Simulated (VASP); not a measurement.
# Al2V3N5 (P-6m2) in VASP: density of states with PBE

Aim: the density of states of Al2V3N5 with PBE.

Program: VASP 6.6.1. These are calculated values, not measurements. Logs are shortened: lines on timing, memory, paths and dates and some standing lists are left out, and cuts for length are marked.

## 1. The cell of the first run

The structure is hexagonal, space group P-6m2 (No. 187). Conventional cell: a = 2.781 Å, b = 2.781 Å, c = 13.037 Å, α = 90.00°, β = 90.00°, γ = 120.00°. Within 2.7 Å of Al (site symmetry 3m) lie 6 N at 2.05 to 2.06 Å and 1 Al at 2.58 Å and 1 V at 2.60 Å. Within 2.7 Å of V (site symmetry 3m) lie 6 N at 2.07 to 2.08 Å and 1 Al at 2.60 Å and 1 V at 2.63 Å. V (site symmetry -6m2) has 6 N at 2.08 Å and 2 V at 2.63 Å within 2.7 Å. Within 2.7 Å of N (site symmetry 3m) lie 3 Al at 2.05 Å and 3 V at 2.08 Å and 2 N at 2.57 to 2.63 Å. Within 2.7 Å of N (site symmetry -6m2) lie 6 Al at 2.06 Å and 2 N at 2.57 Å. Within 2.7 Å of N (site symmetry 3m) lie 6 V at 2.07 to 2.08 Å and 2 N at 2.63 Å.

## 2. Density of states, PBE

POSCAR reads:

```
Al2V3N5
1.0
    2.7805317287      0.0000000000      0.0000000000
   -1.3902658644      2.4080111131      0.0000000000
    0.0000000000      0.0000000000     13.0374827874
Al V N
2 3 5
Direct
    0.6666666667      0.3333333333      0.9012011173
    0.6666666667      0.3333333333      0.0987988827
    0.6666666667      0.3333333333      0.7017365940
    0.6666666667      0.3333333333      0.2982634060
    0.6666666667      0.3333333333      0.5000000000
    0.3333333333      0.6666666667      0.8029159227
    0.3333333333      0.6666666667      0.0000000000
    0.3333333333      0.6666666667      0.1970840773
    0.3333333333      0.6666666667      0.3989972458
    0.3333333333      0.6666666667      0.6010027542
```

INCAR.step1 reads:

```
PREC = Accurate ; ENCUT = 520
EDIFF = 1E-6 ; ISMEAR = 0
SIGMA = 0.1 ; LREAL = F
LASPH = T ; NELM = 120
ALGO = Normal ; ISIF = 2
LWAVE = F ; LCHARG = T
LMAXMIX = 4 ; GGA = PE
NBANDS = 46 ; GGA_COMPAT = F
NEDOS = 2001 ; LORBIT = 11
```

KPOINTS.step1 reads:

```
regular mesh
0
Gamma
  18 18 4
```

INCAR.step2 reads:

```
PREC = Accurate ; ENCUT = 520
EDIFF = 1E-6 ; ISMEAR = -5
SIGMA = 0.1 ; LREAL = F
LASPH = T ; NELM = 120
ALGO = Normal ; ISIF = 2
LWAVE = F ; LCHARG = F
LMAXMIX = 4 ; GGA = PE
LORBIT = 11 ; NEDOS = 1001
ICHARG = 11 ; GGA_COMPAT = F
```

KPOINTS.step2 reads:

```
regular mesh
0
Gamma
  27 27 6
```

Potentials or basis: VASP PAW PBE potentials, release 64 (Al, V_sv, N).

The run is started by

```
$ cat potpaw_PBE.64/Al/POTCAR potpaw_PBE.64/V_sv/POTCAR potpaw_PBE.64/N/POTCAR > POTCAR
$ cp INCAR.step1 INCAR
$ cp KPOINTS.step1 KPOINTS
$ mpirun -np 1 vasp_std > vasp.out
$ cp INCAR.step2 INCAR
$ cp KPOINTS.step2 KPOINTS
$ mpirun -np 1 vasp_std > vasp.out
```

OUTCAR:

```text
PREC = Accurate
   ENCUT = 520
   EDIFF = 1E-6
   ISMEAR = -5
   LREAL = F
   LASPH = T
   NELM = 120
   ISIF = 2
   GGA = PE
   LORBIT = 11
   ICHARG = 11

 ion  position               nearest neighbor table
   1  0.667  0.333  0.901-   6 2.05   6 2.05   6 2.05   7 2.06   7 2.06   7 2.06   2 2.58   3 2.60

   2  0.667  0.333  0.099-   8 2.05   8 2.05   8 2.05   7 2.06   7 2.06   7 2.06   1 2.58   4 2.60

   3  0.667  0.333  0.702-  10 2.07  10 2.07  10 2.07   6 2.08   6 2.08   6 2.08   1 2.60   5 2.63
[... 5 lines left out ...]
   6  0.333  0.667  0.803-   1 2.05   1 2.05   1 2.05   3 2.08   3 2.08   3 2.08
   7  0.333  0.667  0.000-   1 2.06   2 2.06   1 2.06   2 2.06   1 2.06   2 2.06
   8  0.333  0.667  0.197-   2 2.05   2 2.05   2 2.05   4 2.08   4 2.08   4 2.08
   9  0.333  0.667  0.399-   4 2.07   4 2.07   4 2.07   5 2.08   5 2.08   5 2.08
  10  0.333  0.667  0.601-   3 2.07   3 2.07   3 2.07   5 2.08   5 2.08   5 2.08

  LATTYP: Found a hexagonal cell.
 ALAT       =     2.7805317287
 C/A-ratio  =     4.6888451776

  Lattice vectors:

 A1 = (   2.7805317287,   0.0000000000,   0.0000000000)
 A2 = (  -1.3902658644,   2.4080111131,   0.0000000000)
 A3 = (   0.0000000000,   0.0000000000,  13.0374827874)

Analysis of symmetry for initial positions (statically):
=====================================================================
 Subroutine PRICEL returns:
 Original cell was already a primitive cell.

 Routine SETGRP: Setting up the symmetry group for a
 hexagonal supercell.

 Subroutine GETGRP returns: Found 12 space group operations
 (whereof 12 operations were pure point group operations)
 out of a pool of 24 trial point group operations.

The static configuration has the point symmetry D_3h.

Analysis of symmetry for dynamics (positions and initial velocities):
=====================================================================
 Subroutine PRICEL returns:
 Original cell was already a primitive cell.

 Routine SETGRP: Setting up the symmetry group for a
 hexagonal supercell.

 Subroutine GETGRP returns: Found 12 space group operations
 (whereof 12 operations were pure point group operations)
 out of a pool of 24 trial point group operations.

The dynamic configuration has the point symmetry D_3h.

 Subroutine INISYM returns: Found 12 space group operations
 (whereof 12 operations are pure point group operations),
 and found     1 'primitive' translations

----------------------------------------------------------------------------------------

[... 129 lines left out ...]
     AMIX     =   0.40;   BMIX     =  1.00
     AMIX_MAG =   1.60;   BMIX_MAG =  1.00
  volume/ion in A,a.u.               =       8.73        58.91
  Fermi-wavevector in a.u.,A,eV,Ry     =   1.520947  2.874174 31.474092  2.313280
  Thomas-Fermi vector in A             =   2.629729
   LORBIT       =     11    0 simple, 1 ext, 2 COOP (PROOUT), +10 PAW based schemes
   GGA     = PE    functional components
   LHFCALC =     F    Hartree Fock is set to
   AEXX    =    0.0000 exact exchange contribution
   IVDW    =     0    specifies the selected vdW correction
   LEPSILON=     F    determine dielectric tensor
   LRPA    =     F    only Hartree local field effects (RPA)
 non-spin polarized calculation
 Fermi weights with tetrahedron method with Bloechl corrections
  energy-cutoff  :      520.00
  volume of cell :       87.29
 maximum number of plane-waves:      2376
 NGX is ok and might be reduce to    24

 number of electron      69.9999996 magnetization

 Free energy of the ion-electron system (eV)
  ---------------------------------------------------
  ext. energy  EPLUGINS =         0.00000000
  ---------------------------------------------------
  free energy    TOTEN  =       -85.53658495 eV

  energy without entropy =      -85.53658495  energy(sigma->0) =      -85.53658495

 E-fermi :  11.0595     XC(G=0): -12.9942

 val. band max:       11.0626327447   @ k =   0.0370   0.0000   0.0000
 cond. band min:      11.0581945622   @ k =   0.0370   0.0000   0.5000
 fundamental gap:     -0.0044381825
 Fermi energy:        11.0595264167

 k-point     1 :       0.0000    0.0000    0.0000
  band No.  band energies     occupation
      1     -53.7098      2.00000
      2     -53.6770      2.00000
      3     -53.6520      2.00000
      4     -27.9107      2.00000
      5     -27.6909      2.00000
      6     -27.4545      2.00000
[... 1069 lines left out ...]
     41      13.2467      0.00000
     42      13.3601      0.00000

 [... further k-points ...]
[... 5 lines left out ...]
  --------------------------------------------------------------------------------------
  -------------------------------------------------------------------------------------
  Total        0.1446723      0.1446723      0.1510187     -0.0000000      0.0000000      0.0000000
  in kB        2.6553132      2.6553132      2.7717964     -0.0000000      0.0000000      0.0000000
  external PRESSURE =       2.6941409 kB  Pullay stress =       0.0000000 kB

 VOLUME and BASIS-vectors are now :
 -----------------------------------------------------------------------------
  energy-cutoff  :      520.00
  volume of cell :       87.29
      direct lattice vectors                 reciprocal lattice vectors
     2.780531729  0.000000000  0.000000000     0.359643441  0.207640238  0.000000000
    -1.390265864  2.408011113  0.000000000     0.000000000  0.415280475  0.000000000
     0.000000000  0.000000000 13.037482787     0.000000000  0.000000000  0.076701923

 POSITION                                       TOTAL-FORCE (eV/Angst)
 -----------------------------------------------------------------------------------
      1.39027      0.80267     11.74939         0.000000      0.000000     -0.002508
      1.39027      0.80267      1.28809         0.000000     -0.000000      0.002508
      1.39027      0.80267      9.14888        -0.000000     -0.000000      0.006519
      1.39027      0.80267      3.88860        -0.000000     -0.000000     -0.006519
      1.39027      0.80267      6.51874         0.000000     -0.000000      0.000000
     -0.00000      1.60534     10.46800         0.000000     -0.000000      0.052118
     -0.00000      1.60534      0.00000         0.000000     -0.000000      0.000000
     -0.00000      1.60534      2.56948         0.000000     -0.000000     -0.052118
     -0.00000      1.60534      5.20192         0.000000     -0.000000      0.000459
     -0.00000      1.60534      7.83556         0.000000     -0.000000     -0.000459
 -----------------------------------------------------------------------------------
    total drift:                               -0.009928      0.005732      0.000000

  FREE ENERGIE OF THE ION-ELECTRON SYSTEM (eV)
  ---------------------------------------------------
  free  energy   TOTEN  =       -85.5365849477 eV

  energy  without entropy=      -85.5365849477  energy(sigma->0) =      -85.53658495

 total charge

# of ion       s       p       d       tot
------------------------------------------
    1        0.334   0.401   0.000   0.735
    2        0.334   0.401   0.000   0.735
    3        2.258   6.301   3.142  11.702
    4        2.258   6.301   3.142  11.702
    5        2.261   6.305   3.133  11.699
    6        1.243   2.533   0.000   3.776
    7        1.244   2.578   0.000   3.822
    8        1.243   2.533   0.000   3.776
    9        1.248   2.478   0.000   3.727
   10        1.248   2.478   0.000   3.727
--------------------------------------------------
tot         13.672  32.310   9.418  55.400
```

Run time: 8.8 min. Hardware: 1 thread of Intel Xeon 6975P-C (Granite Rapids), shared host; peak memory 0.87 GiB.

Results:

```yaml
Valence_electrons_inside_the_program's_atomic_spheres: Al 0.73; V 11.70; N 3.78, 3.82, 3.73
```

Levels at points of the mesh, in eV from the Fermi level:
| k point | band 32 | band 33 | band 34 | band 35 | band 36 | band 37 | band 38 | band 39 |
| --- | --- | --- | --- | --- | --- | --- | --- | --- |
| (0.00, 0.00, 0.00) | -1.46 | -1.46 | -0.01 | -0.01 | 0.22 | 0.76 | 0.76 | 1.44 |
| (0.00, 0.00, 0.50) | -1.46 | -1.12 | -0.02 | -0.01 | -0.01 | 0.77 | 0.77 | 1.53 |

Caveat: the run has no spin polarisation; tetrahedron occupations give inexact forces and stress in metals.
